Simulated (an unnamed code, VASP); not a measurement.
**Two plane-wave programs on Cd3C2**

```
CELL_PARAMETERS angstrom
3.93207 0.00000 0.00000
-1.96603 3.40527 0.00000
0.00000 0.00000 5.87357
ATOMIC_POSITIONS crystal
Cd 0.00000 0.00000 0.00000
Cd 0.33333 0.66667 0.66645
Cd 0.66667 0.33333 0.33355
C 0.33333 0.66667 0.24128
C 0.66667 0.33333 0.75872
```

Alike in both runs: functional r2SCAN; k mesh 12 × 12 × 6; occupations gaussian, width 0.1 eV; no spin polarisation.

The unnamed code relaxed the structure, and its values are those at the end. VASP's run is a single point on that final structure, the one shown.

|  | VASP | unnamed code |
| --- | --- | --- |
| version | VASP 6.6.1 | unnamed code |
| potentials or method | VASP PAW PBE potentials, release 64 (Cd, C) | scalar-relativistic, plane waves, PAW |
| plane-wave cutoff (eV) | 520 | 500 |
| valence electrons in the cell | 44 | 68 |

VASP gave:

| Quantity | Value |
| --- | --- |
| gap on the k mesh at the Fermi level (eV) | none |
| pressure (GPa) | 1.0 |
| rms of the force components (eV/Å) | 0.011 |

Problem. Estimate the unnamed code's values.

Solution. gap on the k mesh at the Fermi level (eV): none; pressure (GPa): 0.0; rms of the force components (eV/Å): 0.002.

VASP's potentials were made for PBE, not for r2SCAN. A gap of «none» marks a metal or a gap that the smearing closes. VASP's potentials hold 44 valence electrons a cell and the unnamed code's 68, so a difference there can come from the potentials and not from the codes.
